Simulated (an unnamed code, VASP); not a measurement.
**NaI in VASP and in the unnamed code**

```xyz
2
Lattice="0.0000 3.5432 3.5432 3.5432 0.0000 3.5432 3.5432 3.5432 0.0000" Properties=species:S:1:pos:R:3 pbc="T T T"
Na    0.0000    0.0000    0.0000
I     1.7716    1.7716    1.7716
```

Alike in both runs: task single point; functional r2SCAN; k mesh 4 × 4 × 4; no spin polarisation.

|  | VASP | unnamed code |
| --- | --- | --- |
| version | VASP 6.6.1 | unnamed code |
| potentials or method | VASP PAW PBE potentials, release 64 (Na_pv, I) | plane waves |
| plane-wave cutoff (eV) | 520 | 500 |
| occupations | gaussian, width 0.01 eV | fixed |
| valence electrons in the cell | 14 | 26 |

```csv
,VASP,unnamed code,unnamed code less VASP
gap on the k mesh at the Fermi level (eV),4.42,4.42,-0.005
pressure (GPa),-0.1,0.0,+0.08
```

VASP's potentials were made for PBE, not for r2SCAN. VASP's potentials hold 14 valence electrons a cell and the unnamed code's 26, so a difference there can come from the potentials and not from the codes.

Neither program's run includes spin-orbit coupling.

Run times:

- unnamed code: 4.5 s of wall time on 4 threads (processor not recorded), started by `dft run input.yaml --threads 4 --pin off --max-ram 3686MiB --backend cpu --events-out ev --progress --plain --runs-dir out`.

Each time is that of a single run on a host shared with other jobs, which can slow it. A run may also have computed things that aren't shown. The unnamed code was a development build. These times show the scale of the cost.
